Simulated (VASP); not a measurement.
# Si16O (a cell with a defect) in VASP: single point with PBE+D3(BJ)

Aim: the single point of Si16O (a cell with a defect) with PBE+D3(BJ).

Everything below comes from runs of VASP 6.6.1. Logs are shortened: lines on timing, memory, paths and dates and some standing lists are left out, and cuts for length are marked.

### Step 1. The cell of the first run

The cell holds a defect, 17 atoms: a = 7.679 Å, b = 7.679 Å, c = 7.679 Å, α = 60.00°, β = 60.00°, γ = 60.00°.

### Step 2. Single point, PBE+D3(BJ), collinear spin, ferromagnetic start

INCAR

```
SYSTEM = Si16O
  PREC = Accurate
  ENCUT = 520
  EDIFF = 1E-7
  ISMEAR = -1
  SIGMA = 0.05
  LREAL = Auto
  LASPH = .True.
  NELM = 150
  ALGO = Normal
  ISIF = 2
  LWAVE = .False.
  LCHARG = .False.
  ISPIN = 2
  MAGMOM = 0 0 0 0 0 0 0 0 0 0 0 0 0 0 0 0 1
  LORBIT = 11
  GGA = PE
  IVDW = 12
  NBANDS = 53
```

KPOINTS

```
regular mesh
0
Gamma
  2 2 2
  0 0 0
```

POSCAR

```
Si16O
1.0
    0.0000000000      5.4300000000      5.4300000000
    5.4300000000      0.0000000000      5.4300000000
    5.4300000000      5.4300000000      0.0000000000
Si O
16 1
Direct
   -0.0078510325      0.0040455020     -0.0003825960
    0.1307771987      0.1138936645      0.1242553503
    0.0192270341     -0.0327203216      0.4940963416
    0.0746907962      0.1477295084      0.6299135142
   -0.0125308186      0.4875689555      0.0373069174
    0.1309304503      0.6309546481      0.1241380739
    0.0192918059      0.5193663020      0.4939518813
    0.1119086115      0.6118562954      0.6640609308
    0.5038825754      0.0038911285     -0.0007372237
    0.6163174589      0.1162366369      0.1503275274
    0.4920794723     -0.0080418387      0.5225823065
    0.6476407407      0.1476434205      0.6295554102
    0.5040200746      0.4920045462     -0.0002303052
    0.6137829895      0.6307990561      0.1243265441
    0.4672502963      0.5192488436      0.4941205586
    0.6476352852      0.5747696337      0.6299931424
    0.7946117614      0.2946430187      0.6160000263
```

Potentials or basis: VASP PAW PBE potentials, release 64 (Si, O).

Run with:

```
$ cat potpaw_PBE.64/Si/POTCAR potpaw_PBE.64/O/POTCAR > POTCAR
$ mpirun -np 1 vasp_std > vasp.out
```

OUTCAR:

```text
SYSTEM = Si16O
   PREC = Accurate
   ENCUT = 520
   EDIFF = 1E-7
   ISMEAR = -1
   LREAL = Auto
   LASPH = .True.
   NELM = 150
   ISIF = 2
   ISPIN = 2
   LORBIT = 11
   GGA = PE
   IVDW = 12
 IVDW          = 12

 ion  position               nearest neighbor table
   1  0.992  0.004  1.000-   4 2.33   6 2.34   2 2.34  10 2.36
   2  0.131  0.114  0.124-   3 2.32   9 2.34   1 2.34   5 2.36
   3  0.019  0.967  0.494-   8 2.25   2 2.32  12 2.38   4 2.38
   4  0.075  0.148  0.630-  17 1.90   1 2.33   7 2.38   3 2.38  11 2.63
   5  0.987  0.488  0.037-   8 2.34   2 2.36  14 2.36   6 2.36
   6  0.131  0.631  0.124-   7 2.32   1 2.34  13 2.34   5 2.36
   7  0.019  0.519  0.494-   8 2.25   6 2.32   4 2.38  16 2.38
   8  0.112  0.612  0.664-   7 2.25  15 2.25   3 2.25   5 2.34
   9  0.504  0.004  0.999-  12 2.33  14 2.34   2 2.34  10 2.36
  10  0.616  0.116  0.150-  11 2.33  13 2.36   1 2.36   9 2.36
  11  0.492  0.992  0.523-  10 2.33  16 2.62   4 2.63  12 2.63
  12  0.648  0.148  0.630-  17 1.90   9 2.33   3 2.38  15 2.38  11 2.63
  13  0.504  0.492  1.000-  16 2.33   6 2.34  14 2.34  10 2.36
  14  0.614  0.631  0.124-  15 2.32   9 2.34  13 2.34   5 2.36
  15  0.467  0.519  0.494-   8 2.25  14 2.32  12 2.38  16 2.38
  16  0.648  0.575  0.630-  17 1.90  13 2.33   7 2.38  15 2.38  11 2.62
  17  0.795  0.295  0.616-   4 1.90  16 1.90  12 1.90

  LATTYP: Found a face centered cubic cell.
 ALAT       =    10.8600000000

  Lattice vectors:

 A1 = (   0.0000000000,   5.4300000000,   5.4300000000)
 A2 = (   5.4300000000,   0.0000000000,   5.4300000000)
 A3 = (   5.4300000000,   5.4300000000,   0.0000000000)

Analysis of symmetry for initial positions (statically):
=====================================================================
 Subroutine PRICEL returns:
 Original cell was already a primitive cell.

 Routine SETGRP: Setting up the symmetry group for a
 face centered cubic supercell.

 Subroutine GETGRP returns: Found  1 space group operations
 (whereof  1 operations were pure point group operations)
 out of a pool of 48 trial point group operations.

The static configuration has the point symmetry C_1 .

Analysis of symmetry for dynamics (positions and initial velocities):
=====================================================================
 Subroutine PRICEL returns:
 Original cell was already a primitive cell.

 Routine SETGRP: Setting up the symmetry group for a
 face centered cubic supercell.

 Subroutine GETGRP returns: Found  1 space group operations
 (whereof  1 operations were pure point group operations)
 out of a pool of 48 trial point group operations.

The dynamic configuration has the point symmetry C_1 .

Analysis of structural, dynamic, and magnetic symmetry:
=====================================================================
 Subroutine PRICEL returns:
 Original cell was already a primitive cell.

 Routine SETGRP: Setting up the symmetry group for a
 face centered cubic supercell.

 Subroutine GETGRP returns: Found  1 space group operations
 (whereof  1 operations were pure point group operations)
 out of a pool of 48 trial point group operations.

The overall configuration has the point symmetry C_1 .

 Subroutine INISYM returns: Found  1 space group operations
 (whereof  1 operations are pure point group operations),
 and found     1 'primitive' translations

----------------------------------------------------------------------------------------

                                     Primitive cell

  volume of cell :     320.2060

  direct lattice vectors                    reciprocal lattice vectors
     0.000000000  5.430000000  5.430000000    -0.092081031  0.092081031  0.092081031
     5.430000000  0.000000000  5.430000000     0.092081031 -0.092081031  0.092081031
     5.430000000  5.430000000  0.000000000     0.092081031  0.092081031 -0.092081031

  length of vectors
     7.679179644  7.679179644  7.679179644     0.159489025  0.159489025  0.159489025

  position of ions in fractional coordinates (direct lattice)
     0.992148968  0.004045502  0.999617404
     0.130777199  0.113893664  0.124255350
     0.019227034  0.967279678  0.494096342
     0.074690796  0.147729508  0.629913514
     0.987469181  0.487568956  0.037306917
     0.130930450  0.630954648  0.124138074
[... 9 lines left out ...]
     0.647635285  0.574769634  0.629993142
     0.794611761  0.294643019  0.616000026

  ion indices of the primitive-cell ions
   primitive index   ion index
                 1           1
                 2           2
                 3           3
                 4           4
                 5           5
                 6           6
[... 9 lines left out ...]
                16          16
                17          17

----------------------------------------------------------------------------------------

 KPOINTS: regular mesh

Automatic generation of k-mesh.
 Grid dimensions read from file:
 generate k-points for:    2    2    2

 Generating k-lattice:

  Cartesian coordinates                     Fractional coordinates (reciprocal lattice)
    -0.046040516  0.046040516  0.046040516     0.500000000  0.000000000  0.000000000
     0.046040516 -0.046040516  0.046040516     0.000000000  0.500000000  0.000000000
     0.046040516  0.046040516 -0.046040516     0.000000000  0.000000000  0.500000000

  Length of vectors
     0.079744512  0.079744512  0.079744512

  Shift w.r.t. Gamma in fractional coordinates (k-lattice)
     0.000000000  0.000000000  0.000000000

 Subroutine IBZKPT returns following result:
 ===========================================

 Found      8 irreducible k-points:

 Following reciprocal coordinates:
            Coordinates               Weight
  0.000000  0.000000  0.000000      1.000000
  0.500000  0.000000  0.000000      1.000000
  0.000000  0.500000  0.000000      1.000000
  0.000000  0.000000  0.500000      1.000000
  0.500000  0.500000  0.500000      1.000000
  0.500000  0.500000  0.000000      1.000000
  0.000000  0.500000  0.500000      1.000000
  0.500000  0.000000  0.500000      1.000000
   k-points           NKPTS =      8   k-points in BZ     NKDIM =      8   number of bands    NBANDS=     53
   number of dos      NEDOS =    301   number of ions     NIONS =     17
   total plane-waves  NPLWV = 216000
   dimension x,y,z NGX =    60 NGY =   60 NGZ =   60
   dimension x,y,z NGXF=   120 NGYF=  120 NGZF=  120
   ions per type =              16   1
   NGX,Y,Z   is equivalent  to a cutoff of  12.99, 12.99, 12.99 a.u.
   NGXF,Y,Z  is equivalent  to a cutoff of  25.98, 25.98, 25.98 a.u.
 SYSTEM =  Si16O
   PREC   = accura    normal or accurate (medium, high low for compatibility)
   ISTART =      0    job   : 0-new  1-cont  2-samecut
   ICHARG =      2    charge: 1-file 2-atom 10-const
   ISPIN  =      2    spin polarized calculation?
   LNONCOLLINEAR =      F non collinear calculations
   LSORBIT =      F    spin-orbit coupling
   LASPH  =      T    aspherical Exc in radial PAW
   ENCUT  =  520.0 eV  38.22 Ry    6.18 a.u.  14.28 14.28 14.28*2*pi/ulx,y,z
   NELM   =    150;   NELMIN=  2; NELMDL= -5     # of ELM steps
   EDIFF  = 0.1E-06   stopping-criterion for ELM
   LREAL  =      T    real-space projection
   EDIFFG = 0.1E-05   stopping-criterion for IOM
   NSW    =      0    number of steps for IOM
   IBRION =     -1    ionic relax: 0-MD 1-quasi-New 2-CG
   NFREE  =      0    steps in history (QN), initial steepest desc. (CG)
   ISIF   =      2    stress and relaxation
   ISYM   =      2    0-nonsym 1-usesym 2-fastsym
   POTIM  = 0.5000    time-step for ionic-motion
   TEBEG  =    0.0;   TEEND  =   0.0 temperature during run
   PSTRESS=    0.0 pullay stress
   NELECT =      70.0000    total number of electrons
   NUPDOWN=      -1.0000    fix difference up-down
   EMIN   =  10.00;   EMAX   =-10.00  energy-range for DOS
   EFERMI =   0.00;   METHOD = LEGACY
   ISMEAR =    -1;   SIGMA  =   0.05  broadening in eV -4-tet -1-fermi 0-gaus
   EFERMI_NEDOS =   21; number of points for ismear=-14 and -15
   IALGO  =     38    algorithm
   IMIX   =      4    mixing-type and parameters
     AMIX     =   0.40;   BMIX     =  1.00
     AMIX_MAG =   1.60;   BMIX_MAG =  1.00
  volume/ion in A,a.u.               =      18.84       127.11
  Fermi-wavevector in a.u.,A,eV,Ry     =   0.986199  1.863645 13.232857  0.972588
  Thomas-Fermi vector in A             =   2.117562
   LORBIT       =     11    0 simple, 1 ext, 2 COOP (PROOUT), +10 PAW based schemes
   GGA     = PE    functional components
   LHFCALC =     F    Hartree Fock is set to
   AEXX    =    0.0000 exact exchange contribution
   IVDW    =    12    specifies the selected vdW correction
   LEPSILON=     F    determine dielectric tensor
   LRPA    =     F    only Hartree local field effects (RPA)
 spin polarized calculation
  energy-cutoff  :      520.00
  volume of cell :      320.21
 maximum number of plane-waves:      8646
 NGX is ok and might be reduce to    60

 number of electron      70.0000000 magnetization      -0.0000295

 number of electron      70.0000000 magnetization       0.0000290

 Free energy of the ion-electron system (eV)
  ---------------------------------------------------
  ext. energy  EPLUGINS =         0.00000000
  ---------------------------------------------------
  free energy    TOTEN  =       -90.48852730 eV

  energy without entropy =      -90.46682814  energy(sigma->0) =      -90.47767772

 E-fermi :   6.3880     XC(G=0):  -9.5514

 val. band max:        6.2974861000   @ k =   0.0000   0.0000   0.5000
 cond. band min:       6.4876049199   @ k =   0.0000   0.0000   0.0000
 fundamental gap:      0.1901188199
 Fermi energy:         6.3880282080

 spin component 1

 k-point     1 :       0.0000    0.0000    0.0000
  band No.  band energies     occupation
      1     -14.3073      1.00000
      2      -5.7424      1.00000
      3      -4.2843      1.00000
      4      -4.2838      1.00000
      5      -3.8030      1.00000
      6      -3.1448      1.00000
[... 39 lines left out ...]
     46       8.3835      0.00000
     47       8.7075      0.00000
[... 308 lines left out ...]
      6      -3.8077      1.00000
[... 39 lines left out ...]
     46      10.3493      0.00000
     47      10.3631      0.00000
 Fermi energy:         6.3880282080

 spin component 2

 k-point     1 :       0.0000    0.0000    0.0000
  band No.  band energies     occupation
      1     -14.3072      1.00000
      2      -5.7424      1.00000
      3      -4.2843      1.00000
      4      -4.2838      1.00000
      5      -3.8030      1.00000
      6      -3.1448      1.00000
[... 39 lines left out ...]
     46       8.3835      0.00000
     47       8.7075      0.00000
[... 308 lines left out ...]
      6      -3.8077      1.00000
[... 39 lines left out ...]
     46      10.3493      0.00000
     47      10.3631      0.00000
 [bands above 47 left out]

------------------------ aborting loop because EDIFF is reached ----------------------------------------

 Edisp (eV)   -5.30553

 E8    (eV) :    -2.1801

  FORCE on cell =-STRESS in cart. coord.  units (eV):
  Direction    XX          YY          ZZ          XY          YZ          ZX
  --------------------------------------------------------------------------------------
  -------------------------------------------------------------------------------------
  Total       2.93425     2.93733     2.92960     0.25741    -0.26415    -0.26881
  in kB      14.68178    14.69720    14.65848     1.28798    -1.32168    -1.34502
  external pressure =       14.68 kB  Pullay stress =        0.00 kB

 VOLUME and BASIS-vectors are now :
 -----------------------------------------------------------------------------
  energy-cutoff  :      520.00
  volume of cell :      320.21
      direct lattice vectors                 reciprocal lattice vectors
     0.000000000  5.430000000  5.430000000    -0.092081031  0.092081031  0.092081031
     5.430000000  0.000000000  5.430000000     0.092081031 -0.092081031  0.092081031
     5.430000000  5.430000000  0.000000000     0.092081031  0.092081031 -0.092081031

 POSITION                                       TOTAL-FORCE (eV/Angst)
 -----------------------------------------------------------------------------------
      5.44989     10.81529      5.40934        -0.002999     -0.007840      0.003280
      1.29315      1.38483      1.32856         0.015457     -0.005455      0.002615
      7.93527      2.78735      5.35673         0.013187     -0.013183      0.014230
      4.22260      3.82600      1.20774        -0.012376      0.020941      0.005607
      2.85008      5.56453      8.00946        -0.005798     -0.004303      0.005701
      4.10015      1.38502      4.13704        -0.006136     -0.005804     -0.017907
[... 9 lines left out ...]
      6.54186      6.93752      6.63766         0.021688     -0.011431      0.003360
      4.94479      7.65962      5.91465        -0.002204     -0.002074     -0.004753
 -----------------------------------------------------------------------------------
    total drift:                                0.003821      0.001863     -0.003449

  FREE ENERGIE OF THE ION-ELECTRON SYSTEM (eV)
  ---------------------------------------------------
  free  energy   TOTEN  =       -95.7940524547 eV

  energy  without entropy=      -95.7723532972  energy(sigma->0) =      -95.78320288

 total charge

# of ion       s       p       d       tot
------------------------------------------
    1        0.744   0.959   0.000   1.703
    2        0.741   0.959   0.000   1.700
    3        0.768   0.943   0.000   1.711
    4        0.737   0.881   0.000   1.618
    5        0.742   0.950   0.000   1.692
    6        0.741   0.959   0.000   1.700
[... 9 lines left out ...]
   16        0.737   0.881   0.000   1.618
   17        1.596   3.455   0.000   5.051
--------------------------------------------------
tot         13.620  18.385   0.000  32.005

 magnetization (x)

# of ion       s       p       d       tot
------------------------------------------
    1       -0.000  -0.000   0.000  -0.000
    2        0.000  -0.000   0.000  -0.000
    3       -0.000   0.000   0.000  -0.000
    4        0.000   0.000   0.000   0.000
    5       -0.000  -0.000   0.000  -0.000
    6        0.000  -0.000   0.000  -0.000
[... 9 lines left out ...]
   16        0.000  -0.000   0.000   0.000
   17        0.000  -0.000   0.000  -0.000
--------------------------------------------------
tot         -0.000  -0.000   0.000  -0.000
```

It took 4.7 min on 1 thread of Intel Xeon 6975P-C (Granite Rapids), shared host; peak memory 0.71 GiB.

Results:

```
Free energy                                           : -95.7941 eV
Pressure                                              : 1.5 GPa
Largest force                                         : 0.051 eV/Å
Band gap on the k mesh                                : zero (filled and empty bands overlap)
Net moment                                            : 0.00 μB per cell
Valence electrons inside the program's atomic spheres : Si 1.70, 1.71, 1.62, 1.69, 1.76, 1.60 (each value once); O 5.05
Dispersion energy per atom                            : -0.312 eV
```

Forces on the atoms (eV/Å):
```
Si  -0.003 -0.008  0.003
Si   0.015 -0.005  0.003
Si   0.013 -0.013  0.014
Si  -0.012  0.021  0.006
Si  -0.006 -0.004  0.006
Si  -0.006 -0.006 -0.018
Si  -0.019 -0.018 -0.021
Si   0.036  0.029 -0.021
Si  -0.001 -0.002  0.014
Si   0.005  0.008 -0.005
Si  -0.010 -0.010  0.017
Si  -0.003 -0.004 -0.023
Si  -0.007 -0.007  0.007
Si  -0.008  0.015  0.005
Si  -0.015  0.018  0.015
Si   0.022 -0.011  0.003
O   -0.002 -0.002 -0.005
```

Stress tensor (GPa, compression positive):
```
 1.47  0.13 -0.13
 0.13  1.47 -0.13
-0.13 -0.13  1.47
```

Caveat: the k points lie up to 0.50 Å⁻¹ apart.

The gap in the log of VASP goes by the Fermi energy; the results here count the filled bands.